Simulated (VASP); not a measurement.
# Ga4As3P (P-4m2) in VASP: notebook

Ga4As3P is run at these levels: PBE; tasks: single point, relaxation of cell and atoms.

Everything below comes from runs of VASP 6.6.1. Logs are shortened: lines on timing, memory, paths and dates and some standing lists are left out, and cuts for length are marked.

### Step 1. The cell of the first run

It takes space group P-4m2 (No. 115, tetragonal). Conventional cell: a = 3.885 Å, b = 3.885 Å, c = 10.988 Å, α = 90.00°, β = 90.00°, γ = 90.00°. Within 3.1 Å of Ga (site symmetry 2mm) lie 2 P at 2.38 Å and 2 As at 2.38 Å. Within 3.1 Å of Ga (site symmetry 2mm) lie 4 As at 2.38 Å. P (site symmetry -4m2) has 4 Ga at 2.38 Å within 3.1 Å. Within 3.1 Å of As (site symmetry 2mm) lie 4 Ga at 2.38 Å. As (site symmetry -4m2) has 4 Ga at 2.38 Å within 3.1 Å.

### Step 2. Single point, PBE

INCAR reads:

```
ALGO = Normal
EDIFF = 1E-7
ENCUT = 520
GGA = PE
ISIF = 2
ISMEAR = 0
LASPH = True
LCHARG = False
LREAL = False
LWAVE = False
NBANDS = 46
NELM = 60
PREC = Accurate
SIGMA = 0.1
```

KPOINTS reads:

```
k-points
0
Gamma
  4 4 2
```

POSCAR reads:

```
Ga4As3P
1.0
    3.8849205900      0.0000000000      0.0000000000
    0.0000000000      3.8849205900      0.0000000000
    0.0000000000      0.0000000000     10.9882147800
Ga P As
4 1 3
Direct
    0.5000000000      0.0000000000      0.8750000000
    0.0000000000      0.5000000000      0.1250000000
    0.5000000000      0.0000000000      0.3750000000
    0.0000000000      0.5000000000      0.6250000000
    0.0000000000      0.0000000000      0.0000000000
    0.5000000000      0.5000000000      0.2500000000
    0.0000000000      0.0000000000      0.5000000000
    0.5000000000      0.5000000000      0.7500000000
```

Potentials or basis: VASP PAW PBE potentials, release 64 (Ga_d, P, As).

Command:

```sh
> cat potpaw_PBE.64/Ga_d/POTCAR potpaw_PBE.64/P/POTCAR potpaw_PBE.64/As/POTCAR > POTCAR
> mpirun -np 1 vasp_std > vasp.out
```

OUTCAR:

```text
EDIFF = 1E-7
   ENCUT = 520
   GGA = PE
   ISIF = 2
   ISMEAR = 0
   LASPH = True
   LREAL = False
   NELM = 60
   PREC = Accurate

 ion  position               nearest neighbor table
   1  0.500  0.000  0.875-   5 2.38   8 2.38   8 2.38   5 2.38
   2  0.000  0.500  0.125-   5 2.38   6 2.38   5 2.38   6 2.38
   3  0.500  0.000  0.375-   6 2.38   7 2.38   6 2.38   7 2.38
   4  0.000  0.500  0.625-   7 2.38   8 2.38   7 2.38   8 2.38
   5  0.000  0.000  0.000-   1 2.38   2 2.38   2 2.38   1 2.38
   6  0.500  0.500  0.250-   2 2.38   3 2.38   3 2.38   2 2.38
   7  0.000  0.000  0.500-   3 2.38   4 2.38   4 2.38   3 2.38
   8  0.500  0.500  0.750-   1 2.38   4 2.38   1 2.38   4 2.38

  LATTYP: Found a simple tetragonal cell.
 ALAT       =     3.8849205900
 C/A-ratio  =     2.8284271262

  Lattice vectors:

 A1 = (   3.8849205900,   0.0000000000,   0.0000000000)
 A2 = (   0.0000000000,   3.8849205900,   0.0000000000)
 A3 = (   0.0000000000,   0.0000000000,  10.9882147800)

Analysis of symmetry for initial positions (statically):
=====================================================================
 Subroutine PRICEL returns:
 Original cell was already a primitive cell.

 Routine SETGRP: Setting up the symmetry group for a
 simple tetragonal supercell.

 Subroutine GETGRP returns: Found  8 space group operations
 (whereof  8 operations were pure point group operations)
 out of a pool of 16 trial point group operations.

The static configuration has the point symmetry D_2d.

Analysis of symmetry for dynamics (positions and initial velocities):
=====================================================================
 Subroutine PRICEL returns:
 Original cell was already a primitive cell.

 Routine SETGRP: Setting up the symmetry group for a
 simple tetragonal supercell.

 Subroutine GETGRP returns: Found  8 space group operations
 (whereof  8 operations were pure point group operations)
 out of a pool of 16 trial point group operations.

The dynamic configuration has the point symmetry D_2d.

 Subroutine INISYM returns: Found  8 space group operations
 (whereof  8 operations are pure point group operations),
 and found     1 'primitive' translations

----------------------------------------------------------------------------------------

                                     Primitive cell

  volume of cell :     165.8408

  direct lattice vectors                    reciprocal lattice vectors
     3.884920590  0.000000000  0.000000000     0.257405519  0.000000000  0.000000000
     0.000000000  3.884920590  0.000000000     0.000000000  0.257405519  0.000000000
     0.000000000  0.000000000 10.988214780     0.000000000  0.000000000  0.091006594

  length of vectors
     3.884920590  3.884920590 10.988214780     0.257405519  0.257405519  0.091006594

  position of ions in fractional coordinates (direct lattice)
     0.500000000  0.000000000  0.875000000
     0.000000000  0.500000000  0.125000000
     0.500000000  0.000000000  0.375000000
     0.000000000  0.500000000  0.625000000
     0.000000000  0.000000000  0.000000000
     0.500000000  0.500000000  0.250000000
     0.000000000  0.000000000  0.500000000
     0.500000000  0.500000000  0.750000000

  ion indices of the primitive-cell ions
   primitive index   ion index
                 1           1
                 2           2
                 3           3
                 4           4
                 5           5
                 6           6
                 7           7
                 8           8

----------------------------------------------------------------------------------------

 KPOINTS: k-points

Automatic generation of k-mesh.
 Grid dimensions read from file:
 generate k-points for:    4    4    2

 Generating k-lattice:

  Cartesian coordinates                     Fractional coordinates (reciprocal lattice)
     0.064351380  0.000000000  0.000000000     0.250000000  0.000000000  0.000000000
     0.000000000  0.064351380  0.000000000     0.000000000  0.250000000  0.000000000
     0.000000000  0.000000000  0.045503297     0.000000000  0.000000000  0.500000000

  Length of vectors
     0.064351380  0.064351380  0.045503297

  Shift w.r.t. Gamma in fractional coordinates (k-lattice)
     0.000000000  0.000000000  0.000000000

 Subroutine IBZKPT returns following result:
 ===========================================

 Found     12 irreducible k-points:

 Following reciprocal coordinates:
            Coordinates               Weight
  0.000000  0.000000  0.000000      1.000000
  0.250000  0.000000  0.000000      4.000000
  0.500000  0.000000  0.000000      2.000000
  0.250000  0.250000  0.000000      4.000000
  0.500000  0.250000  0.000000      4.000000
  0.500000  0.500000  0.000000      1.000000
  0.000000  0.000000  0.500000      1.000000
  0.250000  0.000000  0.500000      4.000000
  0.500000  0.000000  0.500000      2.000000
  0.250000  0.250000  0.500000      4.000000
  0.500000  0.250000  0.500000      4.000000
  0.500000  0.500000  0.500000      1.000000
   k-points           NKPTS =     12   k-points in BZ     NKDIM =     12   number of bands    NBANDS=     46
   number of dos      NEDOS =    301   number of ions     NIONS =      8
   total plane-waves  NPLWV =  75600
   dimension x,y,z NGX =    30 NGY =   30 NGZ =   84
   dimension x,y,z NGXF=    60 NGYF=   60 NGZF=  168
   ions per type =               4   1   3
   NGX,Y,Z   is equivalent  to a cutoff of  12.84, 12.84, 12.71 a.u.
   NGXF,Y,Z  is equivalent  to a cutoff of  25.68, 25.68, 25.42 a.u.
 SYSTEM =  unknown system
   PREC   = accura    normal or accurate (medium, high low for compatibility)
   ISTART =      0    job   : 0-new  1-cont  2-samecut
   ICHARG =      2    charge: 1-file 2-atom 10-const
   ISPIN  =      1    spin polarized calculation?
   LNONCOLLINEAR =      F non collinear calculations
   LSORBIT =      F    spin-orbit coupling
   LASPH  =      T    aspherical Exc in radial PAW
   ENCUT  =  520.0 eV  38.22 Ry    6.18 a.u.   7.22  7.22 20.43*2*pi/ulx,y,z
   NELM   =     60;   NELMIN=  2; NELMDL= -5     # of ELM steps
   EDIFF  = 0.1E-06   stopping-criterion for ELM
   LREAL  =      F    real-space projection
   EDIFFG = 0.1E-05   stopping-criterion for IOM
   NSW    =      0    number of steps for IOM
   IBRION =     -1    ionic relax: 0-MD 1-quasi-New 2-CG
   NFREE  =      0    steps in history (QN), initial steepest desc. (CG)
   ISIF   =      2    stress and relaxation
   ISYM   =      2    0-nonsym 1-usesym 2-fastsym
   POTIM  = 0.5000    time-step for ionic-motion
   TEBEG  =    0.0;   TEEND  =   0.0 temperature during run
   PSTRESS=    0.0 pullay stress
   NELECT =      72.0000    total number of electrons
   NUPDOWN=      -1.0000    fix difference up-down
   EMIN   =  10.00;   EMAX   =-10.00  energy-range for DOS
   EFERMI =   0.00;   METHOD = LEGACY
   ISMEAR =     0;   SIGMA  =   0.10  broadening in eV -4-tet -1-fermi 0-gaus
   EFERMI_NEDOS =   21; number of points for ismear=-14 and -15
   IALGO  =     38    algorithm
   IMIX   =      4    mixing-type and parameters
     AMIX     =   0.40;   BMIX     =  1.00
     AMIX_MAG =   1.60;   BMIX_MAG =  1.00
  volume/ion in A,a.u.               =      20.73       139.89
  Fermi-wavevector in a.u.,A,eV,Ry     =   1.239620  2.342542 20.907493  1.536657
  Thomas-Fermi vector in A             =   2.374095
   LORBIT       =      0    0 simple, 1 ext, 2 COOP (PROOUT), +10 PAW based schemes
   GGA     = PE    functional components
   LHFCALC =     F    Hartree Fock is set to
   AEXX    =    0.0000 exact exchange contribution
   IVDW    =     0    specifies the selected vdW correction
   LEPSILON=     F    determine dielectric tensor
   LRPA    =     F    only Hartree local field effects (RPA)
 non-spin polarized calculation
 Gauss-broadening in eV      SIGMA  =   0.10
  energy-cutoff  :      520.00
  volume of cell :      165.84
 maximum number of plane-waves:      4492
 NGX is ok and might be reduce to    30

 number of electron      71.9999953 magnetization

 Free energy of the ion-electron system (eV)
  ---------------------------------------------------
  ext. energy  EPLUGINS =         0.00000000
  ---------------------------------------------------
  free energy    TOTEN  =       -33.14570462 eV

  energy without entropy =      -33.14570462  energy(sigma->0) =      -33.14570462

 E-fermi :   5.1740     XC(G=0):  -9.9078

 val. band max:        4.7060855840   @ k =   0.0000   0.0000   0.0000
 cond. band min:       5.9983991515   @ k =   0.0000   0.0000   0.0000
 fundamental gap:      1.2923135675
 Fermi energy:         5.1740483986

 k-point     1 :       0.0000    0.0000    0.0000
  band No.  band energies     occupation
      1     -10.3548      2.00000
      2     -10.2908      2.00000
      3     -10.2196      2.00000
      4     -10.2196      2.00000
      5     -10.2196      2.00000
      6     -10.1871      2.00000
[... 38 lines left out ...]
     45       8.4662      0.00000
     46       8.4879      0.00000

 k-point     2 :       0.2500    0.0000    0.0000
  band No.  band energies     occupation
      1     -10.3464      2.00000
      2     -10.2989      2.00000
      3     -10.2698      2.00000
      4     -10.2136      2.00000
      5     -10.2014      2.00000
      6     -10.1954      2.00000
[... 38 lines left out ...]
     45       9.4952      0.00000
     46      10.3483      0.00000

 k-point     3 :       0.5000    0.0000    0.0000
  band No.  band energies     occupation
      1     -10.3407      2.00000
      2     -10.3211      2.00000
      3     -10.2982      2.00000
      4     -10.2030      2.00000
      5     -10.2028      2.00000
      6     -10.2007      2.00000
[... 38 lines left out ...]
     45      10.4527      0.00000
     46      10.5032      0.00000

 k-point     4 :       0.2500    0.2500    0.0000
  band No.  band energies     occupation
      1     -10.3488      2.00000
      2     -10.3075      2.00000
      3     -10.3030      2.00000
      4     -10.1988      2.00000
      5     -10.1985      2.00000
      6     -10.1928      2.00000
[... 38 lines left out ...]
     45      10.4625      0.00000
     46      10.6135      0.00000

 k-point     5 :       0.5000    0.2500    0.0000
  band No.  band energies     occupation
      1     -10.3566      2.00000
      2     -10.3317      2.00000
      3     -10.3185      2.00000
      4     -10.2059      2.00000
      5     -10.1908      2.00000
      6     -10.1856      2.00000
[... 38 lines left out ...]
     45      10.9007      0.00000
     46      11.3683      0.00000

 k-point     6 :       0.5000    0.5000    0.0000
  band No.  band energies     occupation
      1     -10.3737      2.00000
      2     -10.3494      2.00000
      3     -10.3333      2.00000
      4     -10.2187      2.00000
      5     -10.1806      2.00000
      6     -10.1661      2.00000
[... 38 lines left out ...]
     45      10.3901      0.00000
     46      10.5404      0.00000

 k-point     7 :       0.0000    0.0000    0.5000
  band No.  band energies     occupation
      1     -10.3535      2.00000
      2     -10.2965      2.00000
      3     -10.2191      2.00000
      4     -10.2191      2.00000
      5     -10.2037      2.00000
      6     -10.1881      2.00000
[... 38 lines left out ...]
     45       9.4590      0.00000
     46       9.4638      0.00000

 k-point     8 :       0.2500    0.0000    0.5000
  band No.  band energies     occupation
      1     -10.3461      2.00000
      2     -10.3005      2.00000
      3     -10.2683      2.00000
      4     -10.2136      2.00000
      5     -10.2008      2.00000
      6     -10.1939      2.00000
[... 38 lines left out ...]
     45       9.5635      0.00000
     46       9.7484      0.00000

 k-point     9 :       0.5000    0.0000    0.5000
  band No.  band energies     occupation
      1     -10.3406      2.00000
      2     -10.3208      2.00000
      3     -10.2985      2.00000
      4     -10.2028      2.00000
      5     -10.2026      2.00000
      6     -10.2006      2.00000
[... 38 lines left out ...]
     45       9.6571      0.00000
     46       9.8294      0.00000

 k-point    10 :       0.2500    0.2500    0.5000
  band No.  band energies     occupation
      1     -10.3487      2.00000
      2     -10.3089      2.00000
      3     -10.3017      2.00000
      4     -10.1989      2.00000
      5     -10.1987      2.00000
      6     -10.1936      2.00000
[... 38 lines left out ...]
     45      10.1317      0.00000
     46      10.1729      0.00000

 k-point    11 :       0.5000    0.2500    0.5000
  band No.  band energies     occupation
      1     -10.3566      2.00000
      2     -10.3312      2.00000
      3     -10.3193      2.00000
      4     -10.2084      2.00000
      5     -10.1877      2.00000
      6     -10.1855      2.00000
[... 38 lines left out ...]
     45      11.0103      0.00000
     46      11.1587      0.00000

 k-point    12 :       0.5000    0.5000    0.5000
  band No.  band energies     occupation
      1     -10.3736      2.00000
      2     -10.3454      2.00000
      3     -10.3380      2.00000
      4     -10.2217      2.00000
      5     -10.1767      2.00000
      6     -10.1661      2.00000
[... 38 lines left out ...]
     45      12.9899      0.00000
     46      13.2650      0.00000

------------------------ aborting loop because EDIFF is reached ----------------------------------------

  FORCE on cell =-STRESS in cart. coord.  units (eV):
  Direction    XX          YY          ZZ          XY          YZ          ZX
  --------------------------------------------------------------------------------------
  -------------------------------------------------------------------------------------
  Total        9.5050015      9.5050015      8.2583772      0.0000000      0.0000000      0.0000000
  in kB       91.8271999     91.8271999     79.7836431      0.0000000      0.0000000      0.0000000
  external PRESSURE =      87.8126810 kB  Pullay stress =       0.0000000 kB

 VOLUME and BASIS-vectors are now :
 -----------------------------------------------------------------------------
  energy-cutoff  :      520.00
  volume of cell :      165.84
      direct lattice vectors                 reciprocal lattice vectors
     3.884920590  0.000000000  0.000000000     0.257405519  0.000000000  0.000000000
     0.000000000  3.884920590  0.000000000     0.000000000  0.257405519  0.000000000
     0.000000000  0.000000000 10.988214780     0.000000000  0.000000000  0.091006594

 POSITION                                       TOTAL-FORCE (eV/Angst)
 -----------------------------------------------------------------------------------
      1.94246      0.00000      9.61469        -0.000000     -0.000000      0.850188
      0.00000      1.94246      1.37353         0.000000     -0.000000     -0.850188
      1.94246      0.00000      4.12058        -0.000000     -0.000000     -0.011628
      0.00000      1.94246      6.86763        -0.000000     -0.000000      0.011628
      0.00000      0.00000      0.00000         0.000000     -0.000000      0.000000
      1.94246      1.94246      2.74705        -0.000000      0.000000     -0.065243
      0.00000      0.00000      5.49411        -0.000000     -0.000000      0.000000
      1.94246      1.94246      8.24116        -0.000000      0.000000      0.065243
 -----------------------------------------------------------------------------------
    total drift:                                0.000000      0.000000      0.000000

  FREE ENERGIE OF THE ION-ELECTRON SYSTEM (eV)
  ---------------------------------------------------
  free  energy   TOTEN  =       -33.1457046179 eV

  energy  without entropy=      -33.1457046179  energy(sigma->0) =      -33.14570462
```

Run time: 2.1 min. Hardware: 1 thread of Intel Xeon Platinum 8259CL at 2.50GHz (Skylake/Cascade Lake), shared host; peak memory 0.29 GiB.

What came out:

* Free energy: -33.1457 eV
* Pressure: 8.8 GPa
* Largest force: 0.850 eV/Å
* Band gap on the k mesh: 1.29 eV

Forces in eV/Å, atoms in the order of the input:
```
Ga   0.000  0.000  0.850
Ga   0.000  0.000 -0.850
Ga   0.000  0.000 -0.012
Ga   0.000  0.000  0.012
P    0.000  0.000  0.000
As   0.000  0.000 -0.065
As   0.000  0.000  0.000
As   0.000  0.000  0.065
```

Caveat: the cell stands under pressure.

(Continued in part 2 of 2.)
